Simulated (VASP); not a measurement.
**Nb: relaxation of volume and atoms at fixed shape with PBEsol**

Crystal: Nb.

```
CELL_PARAMETERS angstrom
-1.66395 1.66395 1.66395
1.66395 -1.66395 1.66395
1.66395 1.66395 -1.66395
ATOMIC_POSITIONS crystal
Nb 0.00000 0.00000 0.00000
```

| Item | Value |
| --- | --- |
| Program | VASP 6.6.1 |
| Task | relaxation of volume and atoms at fixed shape |
| Functional | PBEsol |
| Potentials or basis | VASP PAW PBE potentials, release 64 (Nb_sv) |
| Cutoff | 500 eV |
| k mesh | 9 × 9 × 9 |
| Occupations | fermi-dirac, width 0.02 eV |
| Spin | no spin polarisation |
| Dipole correction | no |
| Further INCAR settings | ALGO = Normal; EDIFF = 1e-07; IBRION = 2; EDIFFG = -0.02; NSW = 60; ISIF = 8 |

The relaxed volume is 17.43 Å³/atom, the relaxed cell is a = 2.829 Å, b = 2.829 Å, c = 2.829 Å, α = 109.47°, β = 109.47°, γ = 109.47° and the space group after relaxing (to 0.1 Å) is Im-3m (No. 229). The energy gained by relaxing is 29.5 meV/atom, the ionic steps are 4 and the pressure after relaxing is 0.0 GPa. The band gap on the k mesh is zero (an odd number of electrons rules out a gap without spin polarisation).

The path:
```tsv
step	energy change (eV)	largest force (eV/Å)	pressure (GPa)	volume (Å³)
1	0.0000	0.0000	-9.08	18.43
2	0.0769	0.0000	22.83	15.78
3	-0.0295	0.0000	-0.22	17.45
4	-0.0295	0.0000	-0.02	17.43
```

Final structure:
```
Nb
1.0
    -1.63350    1.63350    1.63350
     1.63350   -1.63350    1.63350
     1.63350    1.63350   -1.63350
Nb
1
Direct
  0.00000 0.00000 0.00000
```

Levels at points of the mesh, in eV from the Fermi level:
```tsv
k point	band 2	band 3	band 4	band 5	band 6	band 7	band 8	band 9	band 10
(0.00, 0.00, 0.00)	-29.47	-29.47	-29.47	-6.04	0.35	0.35	0.35	3.37	3.37
```

Run time: 13 s on 1 thread of Intel Xeon 8481C, on a shared host, peak memory 0.15 GiB.

Caveat: the PAW data sets were made with another functional, which shifts forces and pressure a little.
